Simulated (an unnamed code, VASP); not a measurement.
One calculation of CdS, two programs

```
Cd S
1.0
     0.00000    2.93921    2.93921
     3.03239    0.00000    2.93921
     3.03239    2.93921    0.00000
Cd S
1 1
Direct
  0.00000 0.00000 0.00000
  0.25000 0.25000 0.25000
```

Change from the starting cell: uniaxial_x strain +3.2%.

Alike in both runs: task single point; functional r2SCAN; k mesh 8 × 8 × 8; no spin polarisation.

|  | VASP | unnamed code |
| --- | --- | --- |
| version | VASP 6.6.1 | unnamed code |
| potentials or method | VASP PAW PBE potentials, release 64 (Cd_sv_GW, S) | plane waves, PAW |
| plane-wave cutoff (eV) | 700 | 500 |
| occupations | gaussian, width 0.01 eV | fixed |
| valence electrons in the cell | 26 | 26 |

```tsv
	VASP	unnamed code	unnamed code less VASP
gap on the k mesh at the Fermi level (eV)	1.44	1.44	0.000
pressure (GPa)	-1.9	-1.8	+0.11
traceless stress, the component that is largest in VASP (GPa)	-0.46	-0.46	+0.003
```

VASP's potentials were made for PBE, not for r2SCAN.
